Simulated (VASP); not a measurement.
Here is a VASP 6.6.1 calculation.

File INCAR:

```
PREC = Accurate ; ENCUT = 500
EDIFF = 1E-6 ; ISMEAR = 0
SIGMA = 0.02 ; LREAL = F
LASPH = T ; NELM = 120
ALGO = Normal ; ISIF = 2
LWAVE = F ; LCHARG = F
GGA = PE ; NBANDS = 16
GGA_COMPAT = F
```

KPOINTS

```
regular mesh
0
Gamma
  12 12 12
```

File POSCAR:

```
GaAs
1.0
    0.0000000000      2.8729562188      2.8729562188
    2.8729562188      0.0000000000      2.8729562188
    2.8729562188      2.8729562188      0.0000000000
Ga As
1 1
Direct
    0.0000000000      0.0000000000      0.0000000000
    0.2500000000      0.2500000000      0.2500000000
```

Potentials or basis: VASP PAW PBE potentials, release 64 (Ga_d, As).

The run is started by

```sh
$ cat potpaw_PBE.64/Ga_d/POTCAR potpaw_PBE.64/As/POTCAR > POTCAR
$ mpirun -np 1 vasp_std > vasp.out
```

Q: What does it give for the pressure?

A: 0.1 GPa.

Q: Estimate the band gap on the k mesh.

A: 0.16 eV.

Caveat: semilocal functionals underestimate gaps, and a narrow one can read as zero.

Cost: the PBE single point behind this (2 atoms in its input) took 41 s of wall time on one MPI rank of Intel Xeon 8481C. The host was shared, so the time is rough.
